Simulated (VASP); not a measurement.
# Ta2GeO (P-4m2) in VASP: relaxation of cell and atoms with PBE

Aim: the relaxation of cell and atoms of Ta2GeO with PBE.

Program: VASP 6.6.1. These are calculated values, not measurements. Logs are shortened: lines on timing, memory, paths and dates and some standing lists are left out, and cuts for length are marked.

## 1. The cell of the first run

It takes space group P-4m2 (No. 115, tetragonal). The conventional cell has a = 3.698 Å, b = 3.698 Å, c = 5.405 Å, α = 90.00°, β = 90.00°, γ = 90.00°. Within 2.7 Å of Ta (site symmetry 2mm) lie 2 O at 2.02 Å and 2 Ge at 2.65 Å. Ge (site symmetry -4m2) has 4 Ta at 2.65 Å within 3.5 Å. Within 2.7 Å of O (site symmetry -4m2) lie 4 Ta at 2.02 Å.

The cell was generated, and may not be a known phase.

## 2. Relaxation of cell and atoms, PBE

Contents of INCAR:

```
PREC = Accurate ; ENCUT = 600
EDIFF = 1E-6 ; ISMEAR = 0
SIGMA = 0.1 ; LREAL = False
LASPH = True ; NELM = 80
ALGO = Normal ; ISIF = 3
LWAVE = False ; LCHARG = False
GGA = PE ; IBRION = 2
NSW = 100 ; EDIFFG = -0.01
```

Contents of KPOINTS:

```
Automatic mesh
0
Gamma
  12 12 10
```

Contents of POSCAR:

```
Ta2GeO
1.0
    3.6976761279      0.0000000000      0.0000000000
    0.0000000000      3.6976761279      0.0000000000
    0.0000000000      0.0000000000      5.4051608858
Ta Ge O
2 1 1
Direct
    0.5000000000      0.0000000000      0.8517438149
    0.0000000000      0.5000000000      0.1482561851
    0.0000000000      0.0000000000      0.5000000000
    0.5000000000      0.5000000000      0.0000000000
```

Potentials or basis: VASP PAW PBE potentials, release 64 (Ta_pv, Ge_d, O).

Command:

```console
> cat potpaw_PBE.64/Ta_pv/POTCAR potpaw_PBE.64/Ge_d/POTCAR potpaw_PBE.64/O/POTCAR > POTCAR
> mpirun -np 1 vasp_std > vasp.out
```

OUTCAR:

```text
PREC = Accurate
   ENCUT = 600
   EDIFF = 1E-6
   ISMEAR = 0
   LREAL = False
   LASPH = True
   NELM = 80
   ISIF = 3
   GGA = PE
   IBRION = 2
   NSW = 100
   EDIFFG = -0.01

 ion  position               nearest neighbor table
   1  0.500  0.000  0.852-   4 2.02   4 2.02   3 2.65   3 2.65   2 3.07   2 3.07   2 3.07   2 3.07

   2  0.000  0.500  0.148-   4 2.02   4 2.02   3 2.65   3 2.65   1 3.07   1 3.07   1 3.07   1 3.07

   3  0.000  0.000  0.500-   1 2.65   2 2.65   2 2.65   1 2.65
   4  0.500  0.500  0.000-   1 2.02   2 2.02   1 2.02   2 2.02

  LATTYP: Found a simple tetragonal cell.
 ALAT       =     3.6976761279
 C/A-ratio  =     1.4617723940

  Lattice vectors:

 A1 = (   3.6976761279,   0.0000000000,   0.0000000000)
 A2 = (   0.0000000000,   3.6976761279,   0.0000000000)
 A3 = (   0.0000000000,   0.0000000000,   5.4051608858)

Analysis of symmetry for initial positions (statically):
=====================================================================
 Subroutine PRICEL returns:
 Original cell was already a primitive cell.

 Routine SETGRP: Setting up the symmetry group for a
 simple tetragonal supercell.

 Subroutine GETGRP returns: Found  8 space group operations
 (whereof  8 operations were pure point group operations)
 out of a pool of 16 trial point group operations.

The static configuration has the point symmetry D_2d.

Analysis of symmetry for dynamics (positions and initial velocities):
=====================================================================
 Subroutine PRICEL returns:
 Original cell was already a primitive cell.

 Routine SETGRP: Setting up the symmetry group for a
 simple tetragonal supercell.

 Subroutine GETGRP returns: Found  8 space group operations
 (whereof  8 operations were pure point group operations)
 out of a pool of 16 trial point group operations.

The dynamic configuration has the point symmetry D_2d.

 Subroutine INISYM returns: Found  8 space group operations
 (whereof  8 operations are pure point group operations),
 and found     1 'primitive' translations

----------------------------------------------------------------------------------------

                                     Primitive cell

  volume of cell :      73.9037

  direct lattice vectors                    reciprocal lattice vectors
     3.697676128  0.000000000  0.000000000     0.270440127  0.000000000  0.000000000
     0.000000000  3.697676128  0.000000000     0.000000000  0.270440127  0.000000000
     0.000000000  0.000000000  5.405160886     0.000000000  0.000000000  0.185008369

  length of vectors
     3.697676128  3.697676128  5.405160886     0.270440127  0.270440127  0.185008369

  position of ions in fractional coordinates (direct lattice)
     0.500000000  0.000000000  0.851743815
     0.000000000  0.500000000  0.148256185
     0.000000000  0.000000000  0.500000000
     0.500000000  0.500000000  0.000000000

  ion indices of the primitive-cell ions
   primitive index   ion index
                 1           1
                 2           2
                 3           3
                 4           4

----------------------------------------------------------------------------------------

 KPOINTS: Automatic mesh

Automatic generation of k-mesh.
 Grid dimensions read from file:
 generate k-points for:   12   12   10

 Generating k-lattice:

  Cartesian coordinates                     Fractional coordinates (reciprocal lattice)
     0.022536677  0.000000000  0.000000000     0.083333333  0.000000000  0.000000000
     0.000000000  0.022536677  0.000000000     0.000000000  0.083333333  0.000000000
     0.000000000  0.000000000  0.018500837     0.000000000  0.000000000  0.100000000

  Length of vectors
     0.022536677  0.022536677  0.018500837

  Shift w.r.t. Gamma in fractional coordinates (k-lattice)
     0.000000000  0.000000000  0.000000000

 Subroutine IBZKPT returns following result:
 ===========================================

 Found    168 irreducible k-points:

 Following reciprocal coordinates:
            Coordinates               Weight
  0.000000  0.000000  0.000000      1.000000
  0.083333  0.000000  0.000000      4.000000
  0.166667  0.000000  0.000000      4.000000
  0.250000  0.000000  0.000000      4.000000
  0.333333  0.000000  0.000000      4.000000
  0.416667  0.000000  0.000000      4.000000
[... 16 lines left out ...]
  0.333333  0.333333  0.000000      4.000000
  0.416667  0.333333  0.000000      8.000000
 [... further k-points ...]
   k-points           NKPTS =    168   k-points in BZ     NKDIM =    168   number of bands    NBANDS=     25
   number of dos      NEDOS =    301   number of ions     NIONS =      4
   total plane-waves  NPLWV =  43200
   dimension x,y,z NGX =    30 NGY =   30 NGZ =   48
   dimension x,y,z NGXF=    60 NGYF=   60 NGZF=   96
   ions per type =               2   1   1
   NGX,Y,Z   is equivalent  to a cutoff of  13.49, 13.49, 14.76 a.u.
   NGXF,Y,Z  is equivalent  to a cutoff of  26.98, 26.98, 29.53 a.u.
 SYSTEM =  unknown system
   PREC   = accura    normal or accurate (medium, high low for compatibility)
   ISTART =      0    job   : 0-new  1-cont  2-samecut
   ICHARG =      2    charge: 1-file 2-atom 10-const
   ISPIN  =      1    spin polarized calculation?
   LNONCOLLINEAR =      F non collinear calculations
   LSORBIT =      F    spin-orbit coupling
   LASPH  =      T    aspherical Exc in radial PAW
   ENCUT  =  600.0 eV  44.10 Ry    6.64 a.u.   7.39  7.39 10.80*2*pi/ulx,y,z
   NELM   =     80;   NELMIN=  2; NELMDL= -5     # of ELM steps
   EDIFF  = 0.1E-05   stopping-criterion for ELM
   LREAL  =      F    real-space projection
   EDIFFG = -.1E-01   stopping-criterion for IOM
   NSW    =    100    number of steps for IOM
   IBRION =      2    ionic relax: 0-MD 1-quasi-New 2-CG
   NFREE  =      1    steps in history (QN), initial steepest desc. (CG)
   ISIF   =      3    stress and relaxation
   ISYM   =      2    0-nonsym 1-usesym 2-fastsym
   POTIM  = 0.5000    time-step for ionic-motion
   TEBEG  =    0.0;   TEEND  =   0.0 temperature during run
   PSTRESS=    0.0 pullay stress
   NELECT =      42.0000    total number of electrons
   NUPDOWN=      -1.0000    fix difference up-down
   EMIN   =  10.00;   EMAX   =-10.00  energy-range for DOS
   EFERMI =   0.00;   METHOD = LEGACY
   ISMEAR =     0;   SIGMA  =   0.10  broadening in eV -4-tet -1-fermi 0-gaus
   EFERMI_NEDOS =   21; number of points for ismear=-14 and -15
   IALGO  =     38    algorithm
   IMIX   =      4    mixing-type and parameters
     AMIX     =   0.40;   BMIX     =  1.00
     AMIX_MAG =   1.60;   BMIX_MAG =  1.00
  volume/ion in A,a.u.               =      18.48       124.68
  Fermi-wavevector in a.u.,A,eV,Ry     =   1.356030  2.562524 25.018611  1.838816
  Thomas-Fermi vector in A             =   2.483067
   LORBIT       =      0    0 simple, 1 ext, 2 COOP (PROOUT), +10 PAW based schemes
   GGA     = PE    functional components
   LHFCALC =     F    Hartree Fock is set to
   AEXX    =    0.0000 exact exchange contribution
   IVDW    =     0    specifies the selected vdW correction
   LEPSILON=     F    determine dielectric tensor
   LRPA    =     F    only Hartree local field effects (RPA)
 conjugate gradient relaxation of ions
 non-spin polarized calculation
 Gauss-broadening in eV      SIGMA  =   0.10
  energy-cutoff  :      600.00
  volume of cell :       73.90
 maximum number of plane-waves:      2497
 NGX is ok and might be reduce to    30

--------------------------------------- Ionic step        1  -------------------------------------------

 number of electron      41.9999995 magnetization

 Free energy of the ion-electron system (eV)
  ---------------------------------------------------
  ext. energy  EPLUGINS =         0.00000000
  ---------------------------------------------------
  free energy    TOTEN  =       -34.71724894 eV

  energy without entropy =      -34.70281082  energy(sigma->0) =      -34.71002988

------------------------ aborting loop because EDIFF is reached ----------------------------------------

  FORCE on cell =-STRESS in cart. coord.  units (eV):
  Direction    XX          YY          ZZ          XY          YZ          ZX
  --------------------------------------------------------------------------------------
  -------------------------------------------------------------------------------------
  Total        0.2743798      0.2743798     -0.1360332      0.0000000      0.0000000      0.0000000
  in kB        5.9483479      5.9483479     -2.9490979      0.0000000      0.0000000      0.0000000
  external PRESSURE =       2.9825327 kB  Pullay stress =       0.0000000 kB
[... 95 lines left out ...]
  FREE ENERGIE OF THE ION-ELECTRON SYSTEM (eV)
  ---------------------------------------------------
  free  energy   TOTEN  =       -34.7184454907 eV

  energy  without entropy=      -34.7038084304  energy(sigma->0) =      -34.71112696

[... ionic steps 4 to 16 ...]

--------------------------------------- Ionic step       17  -------------------------------------------

 number of electron      41.9999990 magnetization

------------------------ aborting loop because EDIFF is reached ----------------------------------------

  FORCE on cell =-STRESS in cart. coord.  units (eV):
  Direction    XX          YY          ZZ          XY          YZ          ZX
  --------------------------------------------------------------------------------------
  -------------------------------------------------------------------------------------
  Total        0.0337351      0.0337351      0.0153663      0.0000000      0.0000000      0.0000000
  in kB        0.7344577      0.7344577      0.3345444      0.0000000      0.0000000      0.0000000
  external PRESSURE =       0.6011533 kB  Pullay stress =       0.0000000 kB
[... 61 lines left out ...]
  energy  without entropy=      -34.7082558332  energy(sigma->0) =      -34.71521782

--------------------------------------- Ionic step       19  -------------------------------------------

 number of electron      41.9999990 magnetization

 Free energy of the ion-electron system (eV)
  ---------------------------------------------------
  ext. energy  EPLUGINS =         0.00000000
  ---------------------------------------------------
  free energy    TOTEN  =       -34.72218480 eV

  energy without entropy =      -34.70827087  energy(sigma->0) =      -34.71522783

 E-fermi :   5.0567     XC(G=0): -11.0275

 val. band max:        5.0522161409   @ k =   0.3333   0.1667   0.4000
 cond. band min:       5.0581907780   @ k =   0.5000   0.1667   0.4000
 fundamental gap:      0.0059746371
 Fermi energy:         5.0566712732

 k-point     1 :       0.0000    0.0000    0.0000
  band No.  band energies     occupation
      1     -30.6257      2.00000
      2     -30.6257      2.00000
      3     -30.4292      2.00000
      4     -30.2042      2.00000
      5     -29.9675      2.00000
      6     -29.9675      2.00000
[... 661 lines left out ...]
     24       6.2572      0.00000
     25       6.9943      0.00000

 [... further k-points ...]

------------------------ aborting loop because EDIFF is reached ----------------------------------------

  FORCE on cell =-STRESS in cart. coord.  units (eV):
  Direction    XX          YY          ZZ          XY          YZ          ZX
  --------------------------------------------------------------------------------------
  -------------------------------------------------------------------------------------
  Total        0.0053415      0.0053415     -0.0160839      0.0000000     -0.0000000      0.0000000
  in kB        0.1162225      0.1162225     -0.3499566      0.0000000     -0.0000000      0.0000000
  external PRESSURE =      -0.0391705 kB  Pullay stress =       0.0000000 kB
[... 19 lines left out ...]
  FREE ENERGIE OF THE ION-ELECTRON SYSTEM (eV)
  ---------------------------------------------------
  free  energy   TOTEN  =       -34.7221847988 eV

  energy  without entropy=      -34.7082708696  energy(sigma->0) =      -34.71522783

 reached required accuracy - stopping structural energy minimisation
```

Run time: 1.6 h. Hardware: 1 thread of Intel Xeon 8259CL, shared host; peak memory 0.48 GiB.

Results:

```yaml
Free_energy: -34.7222 eV
Relaxed_volume: 18.41 Å³/atom
Relaxed_cell: a = 3.743 Å, b = 3.743 Å, c = 5.255 Å, α = 90.00°, β = 90.00°, γ = 90.00°
Space_group_after_relaxing_to_0.1_Å: P-4m2 (No. 115)
Energy_gained_by_relaxing: 1.2 meV/atom
Ionic_steps: 19
Pressure_after_relaxing: 0.0 GPa
Largest_force_after_relaxing: 0.006 eV/Å
Band_gap_on_the_k_mesh: zero (bands 21 and 22 overlap by 1.59 eV)
```

Forces in eV/Å, atoms in the order of the input:
```
Ta   0.000  0.000  0.006
Ta   0.000  0.000 -0.006
Ge   0.000  0.000  0.000
O    0.000  0.000  0.000
```

The path:
| step | energy change (eV) | largest force (eV/Å) | pressure (GPa) | volume (Å³) |
| --- | --- | --- | --- | --- |
| 1 | 0.0000 | 0.1163 | 0.30 | 73.90 |
| 2 | -0.0010 | 0.0215 | -0.69 | 74.27 |
| 3 | -0.0012 | 0.0160 | -0.39 | 74.17 |
| 4 | -0.0024 | 0.0228 | -0.09 | 73.88 |
| 5 | -0.0026 | 0.0420 | 0.10 | 73.73 |
| 6 | -0.0026 | 0.0468 | 0.16 | 73.70 |
| 7 | -0.0032 | 0.0628 | -0.02 | 73.75 |
| 8 | -0.0034 | 0.0763 | -0.16 | 73.78 |
| 9 | -0.0035 | 0.1023 | -0.45 | 73.86 |
| 10 | -0.0037 | 0.0991 | -0.38 | 73.83 |
| 11 | -0.0041 | 0.0905 | -0.36 | 73.74 |
| 12 | -0.0045 | 0.0732 | -0.11 | 73.57 |
| 13 | -0.0045 | 0.0697 | 0.02 | 73.53 |
| 14 | -0.0045 | 0.0719 | -0.07 | 73.55 |
| 15 | -0.0047 | 0.0591 | 0.02 | 73.54 |
| 16 | -0.0048 | 0.0196 | 0.19 | 73.51 |
| 17 | -0.0049 | 0.0136 | 0.06 | 73.59 |
| 18 | -0.0049 | 0.0101 | -0.02 | 73.64 |
| 19 | -0.0049 | 0.0065 | 0.00 | 73.64 |

Final structure:
```yaml
crystal:
  lattice:
    - [3.74347, 0.00000, 0.00000]
    - [0.00000, 3.74347, 0.00000]
    - [0.00000, 0.00000, 5.25458]
  atoms:
    - { symbol: Ta, position: [0.50000, 0.00000, 0.85228] }
    - { symbol: Ta, position: [0.00000, 0.50000, 0.14772] }
    - { symbol: Ge, position: [0.00000, 0.00000, 0.50000] }
    - { symbol: O, position: [0.50000, 0.50000, 0.00000] }
```

Caveat: spin-orbit coupling is left out, which moves the levels of the heavy elements.
